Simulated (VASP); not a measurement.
# Li7CaNb8O24 (a cell with a defect) in VASP: a series of runs

Li7CaNb8O24 (a cell with a defect) is run at these levels: PBE; tasks: single point.

Everything below comes from runs of VASP 6.6.1. Logs are shortened: lines on timing, memory, paths and dates and some standing lists are left out, and cuts for length are marked.

## Step 1: The cell of the first run

The cell holds a defect, 40 atoms: a = 5.550 Å, b = 11.101 Å, c = 11.101 Å, α = 55.75°, β = 55.75°, γ = 55.75°.

## Step 2: Single point, PBE, collinear spin

INCAR reads:

```
SYSTEM = Li7CaNb8O24
PREC = Accurate ; ENCUT = 520
EDIFF = 1E-6 ; ISMEAR = 0
SIGMA = 0.01 ; LREAL = Auto
LASPH = .True. ; NELM = 150
ALGO = Normal ; ISIF = 2
LWAVE = .False. ; LCHARG = .True.
ISPIN = 2 ; MAGMOM = 0 0 0 0 0 0 0 0.03 0.04 0.07 0.09 0.07 0.06 0.09 0.06 0 0 0.01 0 -0.01 0 -0.01 0 0 0 -0.01 0.01 0 -0.01 0 0 -0.01 0 -0.01 0 0.01 0 0 0 0
LORBIT = 11 ; NUPDOWN = 1.0
LMAXMIX = 4 ; GGA = PE
LELF = .True. ; LVHAR = .True.
NBANDS = 170
```

KPOINTS reads:

```
Automatic mesh
0
Gamma
  1 1 1
  0.25 0.25 0.25
```

POSCAR reads:

```
Li7CaNb8O24
1.0
    2.5949501352      1.4981951591      4.6722232478
   -5.1899002704      2.9963903182      9.3444464955
    0.0000000000     -5.9927806363      9.3444464955
Li Nb O Ca
7 8 24 1
Direct
    0.7216258873      0.3608094628      0.3653091545
    0.2116258667      0.1148278011      0.1115792935
    0.7383235307      0.3609406225      0.8529020403
    0.2201946824      0.1149154464      0.6054954138
    0.7094611749      0.8579300496      0.3708328156
    0.2072619814      0.6101846114      0.1169395159
    0.7174703856      0.8501480353      0.8634748466
    1.0271068562      0.4983518973      0.4961541116
    0.5082404488      0.2469460141      0.2513273641
    0.9885519700      0.4955047268      1.0157414595
    0.5143418920      0.2390070298      0.7617527095
    0.9797015900      1.0132462252      0.5015384986
    0.5009366098      0.7606662845      0.2447179099
    0.9984607016      1.0020222118      1.0030825236
    0.4790336334      0.7486698088      0.7603263132
    0.2946835471      0.3187819826      0.4410624138
    0.6246940597      0.4467295749      0.1417198207
    0.8897950451      0.1448658263      0.3124082425
    0.3910142148      0.0712919416      0.3893473538
    0.7815477201      0.1941216023      0.0676151843
    0.1379606906      0.3855537179      0.1962901547
    0.2686706248      0.3223502012      0.9413052336
    0.6854200601      0.4273244885      0.6423450057
    0.8975231076      0.1370895225      0.8172985280
    0.3980851169      0.0619241926      0.8882952091
    0.7895235633      0.1901547074      0.5702022862
    0.1669840897      0.3884698843      0.6902430634
    0.2876000666      0.8402367885      0.4229036987
    0.6363582541      0.9488267478      0.1287106786
    0.8871224147      0.6381910406      0.3251125200
    0.3956473951      0.5733213045      0.3902955486
    0.7877547058      0.6905432667      0.0723129746
    0.1378828159      0.8836600366      0.1929595732
    0.2602624439      0.8233673259      0.9398147760
    0.6426387106      0.9430251519      0.6306346129
    0.8449328351      0.6425879271      0.8394084432
    0.3829878863      0.5654226539      0.8825379548
    0.7777165653      0.6896351956      0.5761772924
    0.1344826113      0.8772222611      0.6915943567
    0.2363665966      0.6179529374      0.6203704747
```

Potentials or basis: VASP PAW PBE potentials, release 64 (Li_sv, Nb_sv, O, Ca_sv).

Run with:

```
$ cat potpaw_PBE.64/Li_sv/POTCAR potpaw_PBE.64/Nb_sv/POTCAR potpaw_PBE.64/O/POTCAR potpaw_PBE.64/Ca_sv/POTCAR > POTCAR
$ mpirun -np 1 vasp_std > vasp.out
```

OUTCAR:

```text
SYSTEM = Li7CaNb8O24
   PREC = Accurate
   ENCUT = 520
   EDIFF = 1E-6
   ISMEAR = 0
   LREAL = Auto
   LASPH = .True.
   NELM = 150
   ISIF = 2
   ISPIN = 2
   LORBIT = 11
   NUPDOWN = 1.0
   GGA = PE

 ion  position               nearest neighbor table
   1  0.722  0.361  0.365-  21 2.05  26 2.05  31 2.07  16 2.26
   2  0.212  0.115  0.112-  18 1.99  29 2.05  22 2.06  20 2.27
   3  0.738  0.361  0.853-  37 2.05  20 2.08  27 2.09  23 2.16
   4  0.220  0.115  0.605-  16 2.04  24 2.05  35 2.08  26 2.24  19 2.26
   5  0.709  0.858  0.371-  19 2.05  38 2.05  33 2.12  28 2.17
   6  0.207  0.610  0.117-  30 2.04  17 2.04  34 2.11  32 2.22
   7  0.717  0.850  0.863-  25 2.06  39 2.06  32 2.07  36 2.13
   8  0.027  0.498  0.496-  16 1.89  30 1.90  23 1.91  31 2.09  27 2.14  38 2.16
   9  0.508  0.247  0.251-  19 1.88  20 1.91  21 1.94  18 2.07  16 2.12  17 2.12
  10  0.989  0.496  0.016-  17 1.88  22 1.94  36 1.96  21 2.04  32 2.09  37 2.14
  11  0.514  0.239  0.762-  25 1.88  27 1.93  26 1.96  24 2.04  22 2.07  23 2.17
  12  0.980  0.013  0.502-  35 1.88  18 1.92  28 1.97  26 2.00  39 2.11  19 2.17
  13  0.501  0.761  0.245-  33 1.89  32 1.91  31 1.95  29 2.06  28 2.06  30 2.18
  14  0.998  0.002  0.003-  29 1.89  24 1.92  34 1.93  33 2.08  20 2.09  25 2.12
  15  0.479  0.749  0.760-  37 1.89  39 1.90  38 1.96  34 2.03  36 2.11  35 2.19
  16  0.295  0.319  0.441-   8 1.89   4 2.04   9 2.12   1 2.26
  17  0.625  0.447  0.142-  10 1.88   6 2.04   9 2.12
  18  0.890  0.145  0.312-  12 1.92   2 1.99   9 2.07
  19  0.391  0.071  0.389-   9 1.88   5 2.05  12 2.17   4 2.26
  20  0.782  0.194  0.068-   9 1.91   3 2.08  14 2.09   2 2.27
  21  0.138  0.386  0.196-   9 1.94  10 2.04   1 2.05
[... 5 lines left out ...]
  27  0.167  0.388  0.690-  11 1.93   3 2.09   8 2.14  40 2.40
  28  0.288  0.840  0.423-  12 1.97  13 2.06   5 2.17  40 2.23
  29  0.636  0.949  0.129-  14 1.89   2 2.05  13 2.06
  30  0.887  0.638  0.325-   8 1.90   6 2.04  13 2.18
  31  0.396  0.573  0.390-  13 1.95   1 2.07   8 2.09  40 2.44
  32  0.788  0.691  0.072-  13 1.91   7 2.07  10 2.09   6 2.22
  33  0.138  0.884  0.193-  13 1.89  14 2.08   5 2.12
  34  0.260  0.823  0.940-  14 1.93  15 2.03   6 2.11
  35  0.643  0.943  0.631-  12 1.88   4 2.08  15 2.19
  36  0.845  0.643  0.839-  10 1.96  15 2.11   7 2.13  40 2.20
  37  0.383  0.565  0.883-  15 1.89   3 2.05  10 2.14
  38  0.778  0.690  0.576-  15 1.96   5 2.05   8 2.16  40 2.46
  39  0.134  0.877  0.692-  15 1.90   7 2.06  12 2.11
  40  0.236  0.618  0.620-  36 2.20  23 2.22  28 2.23  27 2.40  31 2.44  38 2.46

  LATTYP: Found a base centered monoclinic cell.
 ALAT       =    15.1977748150
 B/A-ratio  =     0.6829815988
 C/A-ratio  =     0.3652177897
 COS(beta)  =    -0.0918250334

  Lattice vectors:

 A1 = (   7.7848504056,  -1.4981951591,  -4.6722232477)
 A2 = (   2.5949501352,   7.4909757954,  -4.6722232477)
 A3 = (   2.5949501352,   1.4981951591,   4.6722232478)

Analysis of symmetry for initial positions (statically):
=====================================================================
 Subroutine PRICEL returns:
 Original cell was already a primitive cell.

 Routine SETGRP: Setting up the symmetry group for a
 base centered monoclinic supercell.

 Subroutine GETGRP returns: Found  1 space group operations
 (whereof  1 operations were pure point group operations)
 out of a pool of  4 trial point group operations.

The static configuration has the point symmetry C_1 .

Analysis of symmetry for dynamics (positions and initial velocities):
=====================================================================
 Subroutine PRICEL returns:
 Original cell was already a primitive cell.

 Routine SETGRP: Setting up the symmetry group for a
 base centered monoclinic supercell.

 Subroutine GETGRP returns: Found  1 space group operations
 (whereof  1 operations were pure point group operations)
 out of a pool of  4 trial point group operations.

The dynamic configuration has the point symmetry C_1 .

Analysis of structural, dynamic, and magnetic symmetry:
=====================================================================
 Subroutine PRICEL returns:
 Original cell was already a primitive cell.

 Routine SETGRP: Setting up the symmetry group for a
 base centered monoclinic supercell.

 Subroutine GETGRP returns: Found  1 space group operations
 (whereof  1 operations were pure point group operations)
 out of a pool of  4 trial point group operations.

The overall configuration has the point symmetry C_1 .

 Subroutine INISYM returns: Found  1 space group operations
 (whereof  1 operations are pure point group operations),
 and found     1 'primitive' translations

----------------------------------------------------------------------------------------

                                     Primitive cell

  volume of cell :     435.9455

[... 133 lines left out ...]
   ICHARG =      2    charge: 1-file 2-atom 10-const
   ISPIN  =      2    spin polarized calculation?
   LNONCOLLINEAR =      F non collinear calculations
   LSORBIT =      F    spin-orbit coupling
   LASPH  =      T    aspherical Exc in radial PAW
   ENCUT  =  520.0 eV  38.22 Ry    6.18 a.u.  10.32 20.64 20.64*2*pi/ulx,y,z
   NELM   =    150;   NELMIN=  2; NELMDL= -5     # of ELM steps
   EDIFF  = 0.1E-05   stopping-criterion for ELM
   LREAL  =      T    real-space projection
   EDIFFG = 0.1E-04   stopping-criterion for IOM
   NSW    =      0    number of steps for IOM
   IBRION =     -1    ionic relax: 0-MD 1-quasi-New 2-CG
   NFREE  =      0    steps in history (QN), initial steepest desc. (CG)
   ISIF   =      2    stress and relaxation
   ISYM   =      2    0-nonsym 1-usesym 2-fastsym
   POTIM  = 0.5000    time-step for ionic-motion
   TEBEG  =    0.0;   TEEND  =   0.0 temperature during run
   PSTRESS=    0.0 pullay stress
   NELECT =     279.0000    total number of electrons
   NUPDOWN=       1.0000    fix difference up-down
   EMIN   =  10.00;   EMAX   =-10.00  energy-range for DOS
   EFERMI =   0.00;   METHOD = LEGACY
   ISMEAR =     0;   SIGMA  =   0.01  broadening in eV -4-tet -1-fermi 0-gaus
   EFERMI_NEDOS =   21; number of points for ismear=-14 and -15
   IALGO  =     38    algorithm
   IMIX   =      4    mixing-type and parameters
     AMIX     =   0.40;   BMIX     =  1.00
     AMIX_MAG =   1.60;   BMIX_MAG =  1.00
  volume/ion in A,a.u.               =      10.90        73.55
  Fermi-wavevector in a.u.,A,eV,Ry     =   1.410800  2.666026 27.080451  1.990357
  Thomas-Fermi vector in A             =   2.532717
   LORBIT       =     11    0 simple, 1 ext, 2 COOP (PROOUT), +10 PAW based schemes
   GGA     = PE    functional components
   LHFCALC =     F    Hartree Fock is set to
   AEXX    =    0.0000 exact exchange contribution
   IVDW    =     0    specifies the selected vdW correction
   LEPSILON=     F    determine dielectric tensor
   LRPA    =     F    only Hartree local field effects (RPA)
 spin polarized calculation
 Gauss-broadening in eV      SIGMA  =   0.01
  energy-cutoff  :      520.00
  volume of cell :      435.95
 maximum number of plane-waves:     11741
 NGX is ok and might be reduce to    42

 number of electron     279.0000001 magnetization       0.9998626

 Free energy of the ion-electron system (eV)
  ---------------------------------------------------
  ext. energy  EPLUGINS =         0.00000000
  ---------------------------------------------------
  free energy    TOTEN  =      -320.70047083 eV

  energy without entropy =     -320.70047083  energy(sigma->0) =     -320.70047083

 E-fermi :   3.6263     XC(G=0): -10.8071

 val. band max:        6.8575192168   @ k =   0.2500   0.2500   0.2500
 cond. band min:       7.0905550144   @ k =   0.2500   0.2500   0.2500
 fundamental gap:      0.2330357976
 Fermi energy:         6.9897189971

 spin component 1

 k-point     1 :       0.2500    0.2500    0.2500
  band No.  band energies     occupation
      1     -50.6127      1.00000
      2     -50.5820      1.00000
      3     -50.5715      1.00000
      4     -50.5709      1.00000
      5     -50.5337      1.00000
      6     -50.5250      1.00000
[... 143 lines left out ...]
    150       7.9812      0.00000
    151       8.0536      0.00000
 Fermi energy:         3.6263364997

 spin component 2

 k-point     1 :       0.2500    0.2500    0.2500
  band No.  band energies     occupation
      1     -50.5376      1.00000
      2     -50.5348      1.00000
      3     -50.5266      1.00000
      4     -50.4882      1.00000
      5     -50.4338      1.00000
      6     -50.4215      1.00000
[... 143 lines left out ...]
    150       8.0848      0.00000
    151       8.1639      0.00000
 [bands above 151 left out]

------------------------ aborting loop because EDIFF is reached ----------------------------------------

  FORCE on cell =-STRESS in cart. coord.  units (eV):
  Direction    XX          YY          ZZ          XY          YZ          ZX
  --------------------------------------------------------------------------------------
  -------------------------------------------------------------------------------------
  Total        9.3912785     12.0107476      3.5145307     -0.2705958      0.7439486      0.4131574
  in kB       34.5146176     44.1416322     12.9165251     -0.9944878      2.7341432      1.5184270
  external PRESSURE =      30.5242583 kB  Pullay stress =       0.0000000 kB

 VOLUME and BASIS-vectors are now :
 -----------------------------------------------------------------------------
  energy-cutoff  :      520.00
  volume of cell :      435.95
      direct lattice vectors                 reciprocal lattice vectors
     2.594950135  1.498195159  4.672223248     0.192681930  0.111244964  0.071343623
    -5.189900270  2.996390318  9.344446495    -0.096340965  0.055622482  0.035671811
     0.000000000 -5.992780636  9.344446495    -0.000000000 -0.111244964  0.035671811

 POSITION                                       TOTAL-FORCE (eV/Angst)
 -----------------------------------------------------------------------------------
      0.00002     -0.02696     10.15677        -0.002815      0.005260     -0.007598
     -0.04679     -0.00754      3.10441         0.002619      0.005553     -0.002846
      0.04267     -2.92358     14.79230         0.002102     -0.003053     -0.004344
     -0.02501     -2.95438      7.76064        -0.000708     -0.001722     -0.005029
     -2.61156      1.41128     14.79687        -0.002344      0.003040     -0.008583
     -2.62896      1.43808      7.76295         0.000368      0.001996     -0.001454
[... 32 lines left out ...]
     -4.20372     -1.31459     15.28806         0.010084      0.008078     -0.001769
     -2.59375     -1.51199     12.67580        -0.002651      0.004484      0.022502
 -----------------------------------------------------------------------------------
    total drift:                                0.001057     -0.006275      0.004254

  FREE ENERGIE OF THE ION-ELECTRON SYSTEM (eV)
  ---------------------------------------------------
  free  energy   TOTEN  =      -320.7004708346 eV

  energy  without entropy=     -320.7004708346  energy(sigma->0) =     -320.70047083

 total charge

# of ion       s       p       d       tot
------------------------------------------
    1        2.013   0.046   0.000   2.060
    2        2.015   0.048   0.000   2.063
    3        2.012   0.044   0.000   2.057
    4        2.013   0.045   0.000   2.058
    5        2.013   0.044   0.000   2.057
    6        2.013   0.045   0.000   2.058
[... 32 lines left out ...]
   39        1.569   3.496   0.000   5.065
   40        2.038   5.888   0.336   8.262
--------------------------------------------------
tot         71.455 139.373  17.023 227.850

 magnetization (x)

# of ion       s       p       d       tot
------------------------------------------
    1       -0.000   0.000   0.000   0.000
    2       -0.000   0.000   0.000   0.000
    3       -0.000   0.000   0.000   0.000
    4        0.000   0.000   0.000   0.000
    5        0.000   0.000   0.000   0.000
    6       -0.000   0.000   0.000   0.000
[... 32 lines left out ...]
   39       -0.000  -0.004   0.000  -0.004
   40       -0.000   0.000   0.001   0.001
--------------------------------------------------
tot          0.004  -0.042   0.844   0.807
```

Wall time 5.7 min (1 thread of Intel Xeon 6975P-C (Granite Rapids), shared host); peak memory 0.91 GiB.

Results:

| Quantity | Value |
| --- | --- |
| Free energy | -320.7005 eV |
| Largest force | 0.056 eV/Å |
| Net moment | 1.00 μB per cell |
| Site moments | Li +0.00; Nb +0.05, +0.07, +0.11, +0.15, +0.12, +0.10, +0.16 (each value once); O -0.00, +0.01, +0.00, -0.01 (each value once); Ca +0.00 μB |
| Valence electrons inside the program's atomic spheres | Li 2.06; Nb 10.44, 10.42, 10.43 (each value once); O 5.07, 5.08, 5.06, 5.09 (each value once); Ca 8.26 |

Forces on the atoms (eV/Å):
```
Li  -0.003  0.005 -0.008
Li   0.003  0.006 -0.003
Li   0.002 -0.003 -0.004
Li  -0.001 -0.002 -0.005
Li  -0.002  0.003 -0.009
Li   0.000  0.002 -0.001
Li   0.000 -0.005 -0.004
Nb   0.012 -0.005  0.020
Nb   0.010 -0.004  0.019
Nb  -0.004  0.008  0.012
Nb   0.007  0.014  0.027
Nb   0.022  0.024  0.017
Nb  -0.008 -0.014  0.027
Nb  -0.002 -0.006  0.005
Nb  -0.001 -0.003  0.031
O   -0.010  0.009 -0.002
O    0.013  0.006 -0.005
O   -0.011 -0.019 -0.003
O   -0.016  0.001 -0.003
O    0.008 -0.005 -0.017
O    0.000  0.015 -0.007
O   -0.010  0.011 -0.001
O    0.048  0.002  0.003
O   -0.003 -0.018 -0.007
O   -0.011 -0.009 -0.007
O    0.001 -0.020 -0.001
O    0.017 -0.005 -0.022
O   -0.025  0.046 -0.001
O    0.021  0.001 -0.007
O   -0.009 -0.005 -0.006
O   -0.012  0.023 -0.015
O    0.002 -0.012 -0.003
O    0.008  0.013 -0.005
O   -0.013  0.015 -0.003
O    0.002 -0.010 -0.008
O   -0.020 -0.052  0.004
O   -0.013 -0.005 -0.008
O   -0.011 -0.014 -0.020
O    0.010  0.008 -0.002
Ca  -0.003  0.004  0.023
```

Caveat: the k points lie up to 1.14 Å⁻¹ apart, too coarse for converged energies, forces and pressures; the cutoff is under 1.25 times the usual one of these potentials, so pressure, stress and relaxed cells hold a basis-set (Pulay) error; the total moment is fixed, so each spin has its own Fermi level and the state may be an excited one.

[end of part 1 of 2]
